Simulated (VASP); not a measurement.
# P3C (P1) in VASP: single point with PBE

Aim: the single point of P3C with PBE.

Everything below comes from runs of VASP 6.6.1. Logs are shortened: lines on timing, memory, paths and dates and some standing lists are left out, and cuts for length are marked.

## Step 1: The cell of the first run

The typed cell holds 8 atoms: a = 4.971 Å, b = 4.827 Å, c = 4.871 Å, α = 89.15°, β = 89.48°, γ = 88.49°.

## Step 2: Single point, PBE

INCAR reads:

```
ALGO     = Normal         # electronic algorithm
EDIFF    = 1E-6           # SCF threshold, eV
ENCUT    = 600            # plane-wave cutoff, eV
GGA      = PE             # functional
GGA_COMPAT= False        
ISIF     = 2              # what is computed and relaxed
ISMEAR   = -1             # smearing method
LASPH    = True           # aspherical terms in the spheres
LCHARG   = True           # write CHGCAR
LELF     = True           # ELF
LREAL    = False          # projectors in reciprocal space
LVHAR    = True         
LWAVE    = False          # write WAVECAR
NBANDS   = 29             # bands
NELM     = 120            # most SCF steps
PREC     = Accurate       # precision mode
SIGMA    = 0.1            # smearing width, eV
```

KPOINTS reads:

```
Automatic mesh
0
Gamma
  4 4 4
  0.5 0.5 0
```

POSCAR reads:

```
P3C
1.0
    4.9706330000      0.0645680000      0.0221390000
    0.0645680000      4.8264720000      0.0358280000
    0.0221390000      0.0358280000      4.8708530000
C P
2 6
Direct
    0.0122340000      0.9991340000      0.0004560000
    0.4928100000      0.4926310000      0.5215070000
    0.2527930000      0.0020920000      0.5030510000
    0.4965130000      0.7470650000      0.9990810000
    0.7532130000      0.0047530000      0.5100230000
    0.4950550000      0.2510320000      0.9931650000
    0.0011940000      0.5046980000      0.7462300000
    0.9922020000      0.4917410000      0.2515040000
```

Potentials or basis: VASP PAW PBE potentials, release 64 (C, P).

Launch:

```bash
cat potpaw_PBE.64/C/POTCAR potpaw_PBE.64/P/POTCAR > POTCAR
mpirun -np 1 vasp_std > vasp.out
```

OUTCAR:

```text
EDIFF = 1E-6
   ENCUT = 600
   GGA = PE
   ISIF = 2
   ISMEAR = -1
   LASPH = True
   LREAL = False
   NELM = 120
   PREC = Accurate

 ion  position               nearest neighbor table
   1  0.012  0.999  0.000-
   2  0.493  0.493  0.522-
   3  0.253  0.002  0.503-   5 2.48   5 2.49   8 2.92   4 2.95   7 2.96
   4  0.497  0.747  0.999-   6 2.40   6 2.43   3 2.95
   5  0.753  0.005  0.510-   3 2.48   3 2.49   7 2.91   6 2.92   8 2.92
   6  0.495  0.251  0.993-   4 2.40   4 2.43   5 2.92
   7  0.001  0.505  0.746-   8 2.41   8 2.46   5 2.91   3 2.96
   8  0.992  0.492  0.252-   7 2.41   7 2.46   3 2.92   5 2.92

  LATTYP: Found a triclinic cell.
 ALAT       =     4.9711016468
 B/A-ratio  =     1.4064020808
 C/A-ratio  =     1.6917972468
 COS(alpha) =     0.0000447455
 COS(beta)  =     0.5706707586
 COS(gamma) =     0.7173698583

  Lattice vectors:

 A1 = (   4.9706330000,   0.0645680000,   0.0221390000)
 A2 = (   4.9927720000,   0.1003960000,   4.8929920000)
 A3 = (   4.8839260000,  -4.7977320000,  -4.8845420000)

Analysis of symmetry for initial positions (statically):
=====================================================================
 Subroutine PRICEL returns:
 Original cell was already a primitive cell.

 Routine SETGRP: Setting up the symmetry group for a
 triclinic supercell.

 Subroutine GETGRP returns: Found  1 space group operations
 (whereof  1 operations were pure point group operations)
 out of a pool of  2 trial point group operations.

The static configuration has the point symmetry C_1 .

Analysis of symmetry for dynamics (positions and initial velocities):
=====================================================================
 Subroutine PRICEL returns:
 Original cell was already a primitive cell.

 Routine SETGRP: Setting up the symmetry group for a
 triclinic supercell.

 Subroutine GETGRP returns: Found  1 space group operations
 (whereof  1 operations were pure point group operations)
 out of a pool of  2 trial point group operations.

The dynamic configuration has the point symmetry C_1 .

 Subroutine INISYM returns: Found  1 space group operations
 (whereof  1 operations are pure point group operations),
 and found     1 'primitive' translations

----------------------------------------------------------------------------------------

                                     Primitive cell

  volume of cell :     116.8258

  direct lattice vectors                    reciprocal lattice vectors
     4.970633000  0.064568000  0.022139000     0.201220487 -0.002685262 -0.000894836
     0.064568000  4.826472000  0.035828000    -0.002685262  0.207237825 -0.001512152
     0.022139000  0.035828000  4.870853000    -0.000894836 -0.001512152  0.205318039

  length of vectors
     4.971101647  4.827036838  4.871035078     0.201240393  0.207260738  0.205325558

  position of ions in fractional coordinates (direct lattice)
     0.012234000  0.999134000  0.000456000
     0.492810000  0.492631000  0.521507000
     0.252793000  0.002092000  0.503051000
     0.496513000  0.747065000  0.999081000
     0.753213000  0.004753000  0.510023000
     0.495055000  0.251032000  0.993165000
     0.001194000  0.504698000  0.746230000
     0.992202000  0.491741000  0.251504000

  ion indices of the primitive-cell ions
   primitive index   ion index
                 1           1
                 2           2
                 3           3
                 4           4
                 5           5
                 6           6
                 7           7
                 8           8

----------------------------------------------------------------------------------------

 KPOINTS: Automatic mesh

Automatic generation of k-mesh.
 Grid dimensions read from file:
 generate k-points for:    4    4    4

 Generating k-lattice:

  Cartesian coordinates                     Fractional coordinates (reciprocal lattice)
     0.050305122 -0.000671316 -0.000223709     0.250000000  0.000000000 -0.000000000
    -0.000671316  0.051809456 -0.000378038    -0.000000000  0.250000000 -0.000000000
    -0.000223709 -0.000378038  0.051329510     0.000000000  0.000000000  0.250000000

  Length of vectors
     0.050310098  0.051815184  0.051331389

  Shift w.r.t. Gamma in fractional coordinates (k-lattice)
     0.500000000  0.500000000  0.000000000

 Subroutine IBZKPT returns following result:
 ===========================================

 Found     32 irreducible k-points:

 Following reciprocal coordinates:
            Coordinates               Weight
  0.125000  0.125000 -0.000000      2.000000
  0.375000  0.125000 -0.000000      2.000000
 -0.375000  0.125000 -0.000000      2.000000
 -0.125000  0.125000 -0.000000      2.000000
  0.125000  0.375000 -0.000000      2.000000
  0.375000  0.375000 -0.000000      2.000000
[... 16 lines left out ...]
 -0.375000 -0.125000  0.250000      2.000000
 -0.125000 -0.125000  0.250000      2.000000
 [... further k-points ...]
   k-points           NKPTS =     32   k-points in BZ     NKDIM =     32   number of bands    NBANDS=     29
   number of dos      NEDOS =    301   number of ions     NIONS =      8
   total plane-waves  NPLWV =  64000
   dimension x,y,z NGX =    40 NGY =   40 NGZ =   40
   dimension x,y,z NGXF=    80 NGYF=   80 NGZF=   80
   ions per type =               2   6
   NGX,Y,Z   is equivalent  to a cutoff of  13.38, 13.78, 13.65 a.u.
   NGXF,Y,Z  is equivalent  to a cutoff of  26.75, 27.55, 27.30 a.u.
 SYSTEM =  unknown system
   PREC   = accura    normal or accurate (medium, high low for compatibility)
   ISTART =      0    job   : 0-new  1-cont  2-samecut
   ICHARG =      2    charge: 1-file 2-atom 10-const
   ISPIN  =      1    spin polarized calculation?
   LNONCOLLINEAR =      F non collinear calculations
   LSORBIT =      F    spin-orbit coupling
   LASPH  =      T    aspherical Exc in radial PAW
   ENCUT  =  600.0 eV  44.10 Ry    6.64 a.u.   9.93  9.64  9.73*2*pi/ulx,y,z
   NELM   =    120;   NELMIN=  2; NELMDL= -5     # of ELM steps
   EDIFF  = 0.1E-05   stopping-criterion for ELM
   LREAL  =      F    real-space projection
   EDIFFG = 0.1E-04   stopping-criterion for IOM
   NSW    =      0    number of steps for IOM
   IBRION =     -1    ionic relax: 0-MD 1-quasi-New 2-CG
   NFREE  =      0    steps in history (QN), initial steepest desc. (CG)
   ISIF   =      2    stress and relaxation
   ISYM   =      2    0-nonsym 1-usesym 2-fastsym
   POTIM  = 0.5000    time-step for ionic-motion
   TEBEG  =    0.0;   TEEND  =   0.0 temperature during run
   PSTRESS=    0.0 pullay stress
   NELECT =      38.0000    total number of electrons
   NUPDOWN=      -1.0000    fix difference up-down
   EMIN   =  10.00;   EMAX   =-10.00  energy-range for DOS
   EFERMI =   0.00;   METHOD = LEGACY
   ISMEAR =    -1;   SIGMA  =   0.10  broadening in eV -4-tet -1-fermi 0-gaus
   EFERMI_NEDOS =   21; number of points for ismear=-14 and -15
   IALGO  =     38    algorithm
   IMIX   =      4    mixing-type and parameters
     AMIX     =   0.40;   BMIX     =  1.00
     AMIX_MAG =   1.60;   BMIX_MAG =  1.00
  volume/ion in A,a.u.               =      14.60        98.55
  Fermi-wavevector in a.u.,A,eV,Ry     =   1.125874  2.127593 17.246635  1.267592
  Thomas-Fermi vector in A             =   2.262553
   LORBIT       =      0    0 simple, 1 ext, 2 COOP (PROOUT), +10 PAW based schemes
   GGA     = PE    functional components
   LHFCALC =     F    Hartree Fock is set to
   AEXX    =    0.0000 exact exchange contribution
   IVDW    =     0    specifies the selected vdW correction
   LEPSILON=     F    determine dielectric tensor
   LRPA    =     F    only Hartree local field effects (RPA)
 non-spin polarized calculation
  energy-cutoff  :      600.00
  volume of cell :      116.83
 maximum number of plane-waves:      3926
   NGX = 19   NGY = 19   NGZ = 19

 number of electron      38.0000000 magnetization

 Free energy of the ion-electron system (eV)
  ---------------------------------------------------
  ext. energy  EPLUGINS =         0.00000000
  ---------------------------------------------------
  free energy    TOTEN  =       -35.60683351 eV

  energy without entropy =      -35.43653308  energy(sigma->0) =      -35.52168329

 E-fermi :   7.5100     XC(G=0): -11.0347

 val. band max:        7.5000770157   @ k =   0.3750  -0.3750   0.2500
 cond. band min:       7.5282218729   @ k =   0.3750   0.1250   0.2500
 fundamental gap:      0.0281448572
 Fermi energy:         7.5099787137

 k-point     1 :       0.1250    0.1250   -0.0000
  band No.  band energies     occupation
      1      -7.6396      2.00000
      2      -4.1066      2.00000
      3      -3.6775      2.00000
      4      -2.7341      2.00000
      5      -1.1234      2.00000
      6      -0.9533      2.00000
[... 21 lines left out ...]
     28      11.0569      0.00000
     29      11.5114      0.00000

 k-point     2 :       0.3750    0.1250   -0.0000
  band No.  band energies     occupation
      1      -6.9871      2.00000
      2      -5.6637      2.00000
      3      -3.0412      2.00000
      4      -2.4331      2.00000
      5      -1.8719      2.00000
      6      -0.9942      2.00000
[... 21 lines left out ...]
     28      10.8653      0.00000
     29      11.3324      0.00000

 k-point     3 :      -0.3750    0.1250   -0.0000
  band No.  band energies     occupation
      1      -6.9589      2.00000
      2      -5.7090      2.00000
      3      -3.1588      2.00000
      4      -2.4177      2.00000
      5      -1.6777      2.00000
      6      -1.0053      2.00000
[... 21 lines left out ...]
     28      10.7803      0.00000
     29      11.1696      0.00000

 k-point     4 :      -0.1250    0.1250   -0.0000
  band No.  band energies     occupation
      1      -7.6301      2.00000
      2      -4.1506      2.00000
      3      -3.7131      2.00000
      4      -2.7468      2.00000
      5      -1.0563      2.00000
      6      -0.8804      2.00000
[... 21 lines left out ...]
     28      10.9779      0.00000
     29      11.5163      0.00000

 k-point     5 :       0.1250    0.3750   -0.0000
  band No.  band energies     occupation
      1      -6.9369      2.00000
      2      -5.5065      2.00000
      3      -3.3464      2.00000
      4      -2.3968      2.00000
      5      -1.9762      2.00000
      6      -0.9392      2.00000
[... 21 lines left out ...]
     28      10.9624      0.00000
     29      11.1710      0.00000
[... 510 lines left out ...]
     28      10.6107      0.00000
     29      11.0752      0.00000

 k-point    22 :       0.3750   -0.1250    0.2500
  band No.  band energies     occupation
      1      -6.6216      2.00000
      2      -5.3753      2.00000
      3      -3.8807      2.00000
      4      -2.7969      2.00000
      5      -2.6499      2.00000
      6      -1.3358      2.00000
[... 21 lines left out ...]
     28      10.4774      0.00000
     29      10.8336      0.00000

 k-point    23 :      -0.3750   -0.1250    0.2500
  band No.  band energies     occupation
      1      -6.6310      2.00000
      2      -5.3643      2.00000
      3      -3.9373      2.00000
      4      -2.6747      2.00000
      5      -2.5135      2.00000
      6      -1.5918      2.00000
[... 21 lines left out ...]
     28      10.3514      0.00000
     29      10.7535      0.00000

 k-point    24 :      -0.1250   -0.1250    0.2500
  band No.  band energies     occupation
      1      -7.2844      2.00000
      2      -4.6932      2.00000
      3      -3.7117      2.00000
      4      -3.0089      2.00000
      5      -1.2219      2.00000
      6      -0.9497      2.00000
[... 21 lines left out ...]
     28      10.7653      0.00000
     29      11.1606      0.00000

 [... further k-points ...]

------------------------ aborting loop because EDIFF is reached ----------------------------------------

  FORCE on cell =-STRESS in cart. coord.  units (eV):
  Direction    XX          YY          ZZ          XY          YZ          ZX
  --------------------------------------------------------------------------------------
  -------------------------------------------------------------------------------------
  Total       -6.0141885     -9.1875947     -6.4977938      1.0983989      0.3011209      0.1897735
  in kB      -82.4800122   -126.0008595    -89.1122895     15.0637037      4.1296430      2.6025996
  external PRESSURE =     -99.1977204 kB  Pullay stress =       0.0000000 kB

 VOLUME and BASIS-vectors are now :
 -----------------------------------------------------------------------------
  energy-cutoff  :      600.00
  volume of cell :      116.83
      direct lattice vectors                 reciprocal lattice vectors
     4.970633000  0.064568000  0.022139000     0.201220487 -0.002685262 -0.000894836
     0.064568000  4.826472000  0.035828000    -0.002685262  0.207237825 -0.001512152
     0.022139000  0.035828000  4.870853000    -0.000894836 -0.001512152  0.205318039

 POSITION                                       TOTAL-FORCE (eV/Angst)
 -----------------------------------------------------------------------------------
      0.12533      4.82310      0.03829         0.450335     -0.035292     -0.084187
      2.49293      2.42817      2.56874        -0.296155     -0.340317      0.683650
      1.26781      0.04444      2.45596        -0.085548      0.069195     -0.149631
      2.53834      3.67354      4.90413        -0.145808     -0.134624      0.030931
      3.75554      0.08985      2.50109         0.264127      0.201170      0.009150
      2.49893      1.27915      4.85751        -0.094586      0.232608     -0.280433
      0.05504      2.46272      3.65289         0.099851      0.165956     -0.094252
      4.96919      2.44645      1.26462        -0.192216     -0.158696     -0.115228
 -----------------------------------------------------------------------------------
    total drift:                                0.000103     -0.000094      0.000132

  FREE ENERGIE OF THE ION-ELECTRON SYSTEM (eV)
  ---------------------------------------------------
  free  energy   TOTEN  =       -35.6068335081 eV

  energy  without entropy=      -35.4365330786  energy(sigma->0) =      -35.52168329
```

Wall time 2.5 min (1 thread of Intel Xeon 8481C, shared host); peak memory 0.28 GiB.

What came out:

- Free energy: -35.6068 eV
- Pressure: -9.9 GPa
- Largest force: 0.819 eV/Å
- Band gap on the k mesh: zero (bands 19 and 20 overlap by 0.94 eV)

Forces in eV/Å, atoms in the order of the input:
```
C    0.450 -0.035 -0.084
C   -0.296 -0.340  0.684
P   -0.086  0.069 -0.150
P   -0.146 -0.135  0.031
P    0.264  0.201  0.009
P   -0.095  0.233 -0.280
P    0.100  0.166 -0.094
P   -0.192 -0.159 -0.115
```

Levels at points of the mesh, in eV from the Fermi level:
```tsv
k point	band 16	band 17	band 18	band 19	band 20	band 21	band 22	band 23
(0.12, 0.12, 0.00)	-2.76	-2.37	-1.17	-0.70	-0.49	0.04	0.71	1.38
```

Caveat: the cell stands under tension.

The gap in the log of VASP goes by the Fermi energy; the results here count the filled bands.